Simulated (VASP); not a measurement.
# Dy2H (P-3m1) in VASP: single point with PBE

Aim: the single point of Dy2H with PBE.

Everything below comes from runs of VASP 6.6.1. Logs are shortened: lines on timing, memory, paths and dates and some standing lists are left out, and cuts for length are marked.

**1. The cell of the first run**

The structure is trigonal, space group P-3m1 (No. 164). Conventional cell: a = 3.606 Å, b = 3.606 Å, c = 5.563 Å, α = 90.00°, β = 90.00°, γ = 120.00°. Within 3.7 Å of Dy (site symmetry 3m) lie 3 H at 2.48 Å and 12 Dy at 3.41 to 3.61 Å. Within 3.3 Å of H (site symmetry -3m) lie 6 Dy at 2.48 Å.

The cell was generated, and may not be a known phase.

**2. Single point, PBE**

File INCAR:

```
PREC = Accurate ; ENCUT = 500
EDIFF = 1E-6 ; ISMEAR = 0
SIGMA = 0.2 ; LREAL = F
LASPH = T ; NELM = 200
ALGO = Normal ; ISIF = 2
LWAVE = F ; LCHARG = F
GGA = PE ; NBANDS = 16
GGA_COMPAT = F ; LMAXMIX = 6
```

File KPOINTS:

```
regular mesh
0
Gamma
  7 7 4
```

File POSCAR:

```
Dy2H
1.0
    3.6055852590      0.0000000031      0.0000000000
   -1.8027926322      3.1225284283      0.0000000000
    0.0000000000      0.0000000000      5.5631288232
Dy H
2 1
Direct
    0.3333333333      0.6666666667      0.2428601453
    0.6666666667      0.3333333333      0.7571398547
    0.0000000000      0.0000000000      0.0000000000
```

Potentials or basis: VASP PAW PBE potentials, release 64 (Dy_3, H), 4f in core.

The run is started by

```console
> cat potpaw_PBE.64/Dy_3/POTCAR potpaw_PBE.64/H/POTCAR > POTCAR
> mpirun -np 1 vasp_std > vasp.out
```

OUTCAR:

```text
PREC = Accurate
   ENCUT = 500
   EDIFF = 1E-6
   ISMEAR = 0
   LREAL = F
   LASPH = T
   NELM = 200
   ISIF = 2
   GGA = PE

 ion  position               nearest neighbor table
   1  0.333  0.667  0.243-   2 3.41   2 3.41   2 3.41   2 3.54   2 3.54   2 3.54
   2  0.667  0.333  0.757-   1 3.41   1 3.41   1 3.41   1 3.54   1 3.54   1 3.54
   3  0.000  0.000  0.000-

  LATTYP: Found a hexagonal cell.
 ALAT       =     3.6055852590
 C/A-ratio  =     1.5429197824

  Lattice vectors:

 A1 = (   3.6055852590,   0.0000000031,   0.0000000000)
 A2 = (  -1.8027926322,   3.1225284283,   0.0000000000)
 A3 = (   0.0000000000,   0.0000000000,   5.5631288232)

Analysis of symmetry for initial positions (statically):
=====================================================================
 Subroutine PRICEL returns:
 Original cell was already a primitive cell.

 Routine SETGRP: Setting up the symmetry group for a
 hexagonal supercell.

 Subroutine GETGRP returns: Found 12 space group operations
 (whereof 12 operations were pure point group operations)
 out of a pool of 24 trial point group operations.

The static configuration has the point symmetry D_3d.

Analysis of symmetry for dynamics (positions and initial velocities):
=====================================================================
 Subroutine PRICEL returns:
 Original cell was already a primitive cell.

 Routine SETGRP: Setting up the symmetry group for a
 hexagonal supercell.

 Subroutine GETGRP returns: Found 12 space group operations
 (whereof 12 operations were pure point group operations)
 out of a pool of 24 trial point group operations.

The dynamic configuration has the point symmetry D_3d.

 Subroutine INISYM returns: Found 12 space group operations
 (whereof 12 operations are pure point group operations),
 and found     1 'primitive' translations

----------------------------------------------------------------------------------------

                                     Primitive cell

  volume of cell :      62.6327

  direct lattice vectors                    reciprocal lattice vectors
     3.605585259  0.000000003  0.000000000     0.277347484  0.160126645  0.000000000
    -1.802792632  3.122528428  0.000000000    -0.000000000  0.320253289  0.000000000
     0.000000000  0.000000000  5.563128823     0.000000000  0.000000000  0.179754960

  length of vectors
     3.605585259  3.605585259  5.563128823     0.320253289  0.320253289  0.179754960

  position of ions in fractional coordinates (direct lattice)
     0.333333333  0.666666667  0.242860145
     0.666666667  0.333333333  0.757139855
     0.000000000  0.000000000  0.000000000

  ion indices of the primitive-cell ions
   primitive index   ion index
                 1           1
                 2           2
                 3           3

----------------------------------------------------------------------------------------

 KPOINTS: regular mesh

Automatic generation of k-mesh.
 Grid dimensions read from file:
 generate k-points for:    7    7    4

 Generating k-lattice:

  Cartesian coordinates                     Fractional coordinates (reciprocal lattice)
     0.039621069  0.022875235  0.000000000     0.142857143  0.000000000  0.000000000
    -0.000000000  0.045750470  0.000000000     0.000000000  0.142857143  0.000000000
     0.000000000  0.000000000  0.044938740     0.000000000  0.000000000  0.250000000

  Length of vectors
     0.045750470  0.045750470  0.044938740

  Shift w.r.t. Gamma in fractional coordinates (k-lattice)
     0.000000000  0.000000000  0.000000000

 Subroutine IBZKPT returns following result:
 ===========================================

 Found     28 irreducible k-points:

 Following reciprocal coordinates:
            Coordinates               Weight
  0.000000  0.000000  0.000000      1.000000
  0.142857  0.000000  0.000000      6.000000
  0.285714  0.000000  0.000000      6.000000
  0.428571 -0.000000  0.000000      6.000000
  0.142857  0.142857  0.000000      6.000000
  0.285714  0.142857  0.000000     12.000000
[... 16 lines left out ...]
  0.285714  0.000000  0.500000      6.000000
  0.428571 -0.000000  0.500000      6.000000
 [... further k-points ...]
   k-points           NKPTS =     28   k-points in BZ     NKDIM =     28   number of bands    NBANDS=     16
   number of dos      NEDOS =    301   number of ions     NIONS =      3
   total plane-waves  NPLWV =  32928
   dimension x,y,z NGX =    28 NGY =   28 NGZ =   42
   dimension x,y,z NGXF=    56 NGYF=   56 NGZF=   84
   ions per type =               2   1
   NGX,Y,Z   is equivalent  to a cutoff of  12.91, 12.91, 12.55 a.u.
   NGXF,Y,Z  is equivalent  to a cutoff of  25.82, 25.82, 25.10 a.u.
 SYSTEM =  unknown system
   PREC   = accura    normal or accurate (medium, high low for compatibility)
   ISTART =      0    job   : 0-new  1-cont  2-samecut
   ICHARG =      2    charge: 1-file 2-atom 10-const
   ISPIN  =      1    spin polarized calculation?
   LNONCOLLINEAR =      F non collinear calculations
   LSORBIT =      F    spin-orbit coupling
   LASPH  =      T    aspherical Exc in radial PAW
   ENCUT  =  500.0 eV  36.75 Ry    6.06 a.u.   6.57  6.57 10.14*2*pi/ulx,y,z
   NELM   =    200;   NELMIN=  2; NELMDL= -5     # of ELM steps
   EDIFF  = 0.1E-05   stopping-criterion for ELM
   LREAL  =      F    real-space projection
   EDIFFG = 0.1E-04   stopping-criterion for IOM
   NSW    =      0    number of steps for IOM
   IBRION =     -1    ionic relax: 0-MD 1-quasi-New 2-CG
   NFREE  =      0    steps in history (QN), initial steepest desc. (CG)
   ISIF   =      2    stress and relaxation
   ISYM   =      2    0-nonsym 1-usesym 2-fastsym
   POTIM  = 0.5000    time-step for ionic-motion
   TEBEG  =    0.0;   TEEND  =   0.0 temperature during run
   PSTRESS=    0.0 pullay stress
   NELECT =      19.0000    total number of electrons
   NUPDOWN=      -1.0000    fix difference up-down
   EMIN   =  10.00;   EMAX   =-10.00  energy-range for DOS
   EFERMI =   0.00;   METHOD = LEGACY
   ISMEAR =     0;   SIGMA  =   0.20  broadening in eV -4-tet -1-fermi 0-gaus
   EFERMI_NEDOS =   21; number of points for ismear=-14 and -15
   IALGO  =     38    algorithm
   IMIX   =      4    mixing-type and parameters
     AMIX     =   0.40;   BMIX     =  1.00
     AMIX_MAG =   1.60;   BMIX_MAG =  1.00
  volume/ion in A,a.u.               =      20.88       140.89
  Fermi-wavevector in a.u.,A,eV,Ry     =   1.099999  2.078697 16.463018  1.209998
  Thomas-Fermi vector in A             =   2.236403
   LORBIT       =      0    0 simple, 1 ext, 2 COOP (PROOUT), +10 PAW based schemes
   GGA     = PE    functional components
   LHFCALC =     F    Hartree Fock is set to
   AEXX    =    0.0000 exact exchange contribution
   IVDW    =     0    specifies the selected vdW correction
   LEPSILON=     F    determine dielectric tensor
   LRPA    =     F    only Hartree local field effects (RPA)
 non-spin polarized calculation
 Gauss-broadening in eV      SIGMA  =   0.20
  energy-cutoff  :      500.00
  volume of cell :       62.63
 maximum number of plane-waves:      1628
 NGX is ok and might be reduce to    28
   NGX = 13   NGY = 13   NGZ = 21

 number of electron      19.0000003 magnetization

 Free energy of the ion-electron system (eV)
  ---------------------------------------------------
  ext. energy  EPLUGINS =         0.00000000
  ---------------------------------------------------
  free energy    TOTEN  =       -13.17581216 eV

  energy without entropy =      -13.11520622  energy(sigma->0) =      -13.14550919

 E-fermi :   3.4528     XC(G=0): -10.1147

 val. band max:        3.3102161019   @ k =   0.0000   0.2857   0.2500
 cond. band min:       3.4605200688   @ k =   0.2857   0.2857   0.5000
 fundamental gap:      0.1503039669
 Fermi energy:         3.4528381239

 k-point     1 :       0.0000    0.0000    0.0000
  band No.  band energies     occupation
      1     -20.2567      2.00000
      2     -19.6214      2.00000
      3     -19.6214      2.00000
      4     -19.4963      2.00000
      5     -19.4963      2.00000
      6     -19.4497      2.00000
[... 8 lines left out ...]
     15       6.3629      0.00000
     16       6.3629      0.00000

 k-point     2 :       0.1429    0.0000    0.0000
  band No.  band energies     occupation
      1     -20.2104      2.00000
      2     -19.7099      2.00000
      3     -19.6520      2.00000
      4     -19.5878      2.00000
      5     -19.5059      2.00000
      6     -19.4721      2.00000
[... 8 lines left out ...]
     15       6.2958      0.00000
     16       6.3865      0.00000

 k-point     3 :       0.2857    0.0000    0.0000
  band No.  band energies     occupation
      1     -20.0930      2.00000
      2     -19.9102      2.00000
      3     -19.7742      2.00000
      4     -19.7159      2.00000
      5     -19.5403      2.00000
      6     -19.5318      2.00000
[... 8 lines left out ...]
     15       7.3311      0.00000
     16       7.5432      0.00000

 k-point     4 :       0.4286   -0.0000    0.0000
  band No.  band energies     occupation
      1     -20.0800      2.00000
      2     -19.9773      2.00000
      3     -19.8851      2.00000
      4     -19.7641      2.00000
      5     -19.6335      2.00000
      6     -19.5550      2.00000
[... 8 lines left out ...]
     15       8.9110      0.00000
     16       9.0242      0.00000
[... 324 lines left out ...]
 k-point    22 :       0.1429    0.0000    0.5000
  band No.  band energies     occupation
      1     -19.9610      2.00000
      2     -19.8476      2.00000
      3     -19.6031      2.00000
      4     -19.5966      2.00000
      5     -19.5925      2.00000
      6     -19.5624      2.00000
[... 8 lines left out ...]
     15       7.8182      0.00000
     16       8.0523      0.00000

 k-point    23 :       0.2857    0.0000    0.5000
  band No.  band energies     occupation
      1     -20.0489      2.00000
      2     -19.9990      2.00000
      3     -19.6513      2.00000
      4     -19.6466      2.00000
      5     -19.6216      2.00000
      6     -19.6029      2.00000
[... 8 lines left out ...]
     15       7.9398      0.00000
     16       8.2398      0.00000

 k-point    24 :       0.4286   -0.0000    0.5000
  band No.  band energies     occupation
      1     -20.1573      2.00000
      2     -20.1295      2.00000
      3     -19.6857      2.00000
      4     -19.6513      2.00000
      5     -19.6357      2.00000
      6     -19.6260      2.00000
[... 8 lines left out ...]
     15       8.7393      0.00000
     16       9.0061      0.00000

 [... further k-points ...]

------------------------ aborting loop because EDIFF is reached ----------------------------------------

  FORCE on cell =-STRESS in cart. coord.  units (eV):
  Direction    XX          YY          ZZ          XY          YZ          ZX
  --------------------------------------------------------------------------------------
  -------------------------------------------------------------------------------------
  Total        0.3778834      0.3778834      0.2577639     -0.0000000      0.0000000      0.0000000
  in kB        9.6664516      9.6664516      6.5937331     -0.0000000      0.0000000      0.0000000
  external PRESSURE =       8.6422121 kB  Pullay stress =       0.0000000 kB

 VOLUME and BASIS-vectors are now :
 -----------------------------------------------------------------------------
  energy-cutoff  :      500.00
  volume of cell :       62.63
      direct lattice vectors                 reciprocal lattice vectors
     3.605585259  0.000000003  0.000000000     0.277347484  0.160126645  0.000000000
    -1.802792632  3.122528428  0.000000000    -0.000000000  0.320253289  0.000000000
     0.000000000  0.000000000  5.563128823     0.000000000  0.000000000  0.179754960

 POSITION                                       TOTAL-FORCE (eV/Angst)
 -----------------------------------------------------------------------------------
     -0.00000      2.08169      1.35106         0.000000      0.000000      0.034219
      1.80279      1.04084      4.21207        -0.000000     -0.000000     -0.034219
      0.00000      0.00000      0.00000        -0.000000     -0.000000      0.000000
 -----------------------------------------------------------------------------------
    total drift:                                0.000000     -0.000000      0.000000

  FREE ENERGIE OF THE ION-ELECTRON SYSTEM (eV)
  ---------------------------------------------------
  free  energy   TOTEN  =       -13.1758121579 eV

  energy  without entropy=      -13.1152062238  energy(sigma->0) =      -13.14550919
```

Wall time 45 s (1 thread of Intel Xeon 8259CL, shared host); peak memory 0.19 GiB.

Results:

* Free energy: -13.1758 eV
* Pressure: 0.9 GPa
* Largest force: 0.034 eV/Å
* Band gap on the k mesh: zero (an odd number of electrons rules out a gap without spin polarisation)

Forces in eV/Å, atoms in the order of the input:
```
Dy   0.000  0.000  0.034
Dy   0.000  0.000 -0.034
H    0.000  0.000  0.000
```

Stress tensor (GPa, compression positive):
```
0.97 0.00 0.00
0.00 0.97 0.00
0.00 0.00 0.66
```

Caveat: spin-orbit coupling is left out, which moves the levels of the heavy elements; the 4f electrons are frozen in the core, so they carry no moment and show no levels.

The gap in the log of VASP goes by the Fermi energy; the results here count the filled bands.